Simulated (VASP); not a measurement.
Write the native input for VASP 6.6.1 that does the following.

* Task: single point
* Functional: PBE
* Dispersion: D3(BJ)
* Potentials or basis: VASP PAW PBE potentials, release 64 (Al, O, H)
* Cutoff: 520 eV
* k mesh: 1 × 1 × 1
* Occupations: gaussian, width 0.03 eV
* Spin: no spin polarisation
* Dipole correction: no
* Further INCAR settings: LREAL = Auto; ALGO = Normal; EDIFF = 1e-06; NBANDS = 185; NELMDL = -8

The structure of Al24H2O37 lies in POSCAR:

```
Al24H2O37
1.0
    9.5180000000      0.0000000000      0.0000000000
   -4.7590000000      8.2428300000      0.0000000000
    0.0000000000      0.0000000000     21.5063460000
Al O H
24 37 2
Direct
    0.0000000000      0.0000000000      0.2169200198
    0.3350294116      0.1686448708      0.3046078585
   -0.0002306980     -0.0002443336      0.3590500683
    0.3333329900      0.1666670306      0.1162449911
    0.1666670100      0.3333329694      0.1941759888
    0.1691957856      0.3343491252      0.3168068625
    0.0000000000      0.5000000000      0.2169200198
    0.3347541205      0.6652834039      0.3045183966
    0.0000317699      0.4993669650      0.3581000696
    0.3333329900      0.6666670306      0.1162449911
    0.1666670100      0.8333329694      0.1941759888
    0.1666564267      0.8331687054      0.3176956699
    0.5000000000      0.0000000000      0.2169200198
    0.8331215273      0.1666643616      0.3057856969
    0.5005904516      0.0002061185      0.3591246509
    0.8333329900      0.1666670306      0.1162449911
    0.6666670100      0.3333329694      0.1941759888
    0.6650839851      0.3344579471      0.3174078479
    0.5000000000      0.5000000000      0.2169200198
    0.8306870639      0.6656617933      0.3052827756
    0.5000350365      0.4999717330      0.3766739361
    0.8333329900      0.6666670306      0.1162449911
    0.6666670100      0.8333329694      0.1941759888
    0.6663041682      0.8314461174      0.3167670603
    0.1531199832      0.0000000000      0.1552100017
    0.0000000005      0.1531199843      0.1552100017
    0.3468800163      0.3468800157      0.1552100017
    0.4946970537      0.1754504218      0.3589934803
    0.3277531516      0.3214191000      0.3571456072
    0.1809827894      0.0057665874      0.3586787825
    0.0106603934      0.3361577274      0.2592681249
    0.1645901724      0.1758687247      0.2581393418
    0.3209058836      0.4878231141      0.2568563251
    0.1531199832      0.5000000000      0.1552100017
    0.0000000005      0.6531199843      0.1552100017
    0.3468800163      0.8468800157      0.1552100017
    0.4952604504      0.6730325628      0.3571115707
    0.3252289326      0.8186837530      0.3588994151
    0.1818065400      0.5045204135      0.3603272727
    0.0114231956      0.8353834787      0.2585112785
    0.1644796521      0.6748721010      0.2589260863
    0.3240690587      0.9881793025      0.2585262043
    0.6531199832      0.0000000000      0.1552100017
    0.5000000005      0.1531199843      0.1552100017
    0.8468800163      0.3468800157      0.1552100017
    0.9970226806      0.1767856428      0.3591585479
    0.8234257206      0.3194452633      0.3588678895
    0.6804868586      0.0035162681      0.3588851402
    0.5124150541      0.3334857082      0.2568157324
    0.6646286587      0.1749854116      0.2587224255
    0.8242924835      0.4890365324      0.2586603043
    0.6531199832      0.5000000000      0.1552100017
    0.5000000005      0.6531199843      0.1552100017
    0.8468800163      0.8468800157      0.1552100017
    0.9943391902      0.6747977333      0.3586742257
    0.8240487078      0.8190564406      0.3589722308
    0.6773319455      0.5049906404      0.3587107266
    0.5112575987      0.8354389209      0.2581358079
    0.6667803817      0.6788038817      0.2567901121
    0.8252950701      0.9900209030      0.2587531606
    0.4240100178      0.5009729668      0.4619567638
    0.3912028674      0.5817497146      0.4523003117
    0.3224099202      0.3967465058      0.4608120784
```

One way to write it, as run:

INCAR

```
PREC = Accurate ; ENCUT = 520
EDIFF = 1E-6 ; ISMEAR = 0
SIGMA = 0.03 ; LREAL = Auto
LASPH = True ; NELM = 120
ALGO = Normal ; ISIF = 2
LWAVE = False ; LCHARG = False
GGA = PE ; IVDW = 12
NBANDS = 185 ; GGA_COMPAT = False
NELMDL = -8
```

KPOINTS

```
Automatic mesh
0
Gamma
  1 1 1
```

Potentials or basis: VASP PAW PBE potentials, release 64 (Al, O, H).

Launch:

```bash
$ cat potpaw_PBE.64/Al/POTCAR potpaw_PBE.64/O/POTCAR potpaw_PBE.64/H/POTCAR > POTCAR
$ mpirun -np 1 vasp_gam > vasp.out
```

It gave:

| Property | Result |
| --- | --- |
| Largest force | 6.585 eV/Å |
| Dispersion energy per atom | -0.157 eV |

Caveat: the k points lie up to 0.76 Å⁻¹ apart; there is no dipole correction, which matters where the two faces differ.

It took 23 min on 1 thread of Oxide Virtual Turin-like Processor, with other jobs on the host, peak memory 1.4 GiB.
